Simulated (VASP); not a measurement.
A run of VASP 6.6.1:

Contents of INCAR:

```
SYSTEM = GaN
PREC = Accurate ; ENCUT = 600
EDIFF = 1E-6 ; ISMEAR = 0
SIGMA = 0.02 ; LREAL = .FALSE.
LASPH = .TRUE. ; NELM = 120
ALGO = Normal ; ISIF = 2
LWAVE = .FALSE. ; LCHARG = .FALSE.
GGA = PE ; NBANDS = 16
GGA_COMPAT = .FALSE.
```

Contents of KPOINTS:

```
Automatic mesh
0
G
  10 10 10
  0 0 0
```

Contents of POSCAR:

```
GaN
1.0
    0.0000000000      2.2744128221      2.2744128221
    2.2744128221      0.0000000000      2.2744128221
    2.2744128221      2.2744128221      0.0000000000
Ga N
1 1
Direct
    0.0000000000      0.0000000000      0.0000000000
    0.2500000000      0.2500000000      0.2500000000
```

Potentials or basis: VASP PAW PBE potentials, release 64 (Ga_d, N).

Run with:

```sh
$ cat potpaw_PBE.64/Ga_d/POTCAR potpaw_PBE.64/N/POTCAR > POTCAR
$ mpirun -np 1 vasp_std > vasp.out
```

Hardware: 1 thread of Intel Xeon 8481C, with other jobs on the host.

Task: Estimate the wall time of this run.

Result: Wall time 23 s on 1 thread of Intel Xeon 8481C, on a shared host, peak memory 0.17 GiB. Counts: scf iterations 13, k points 47.
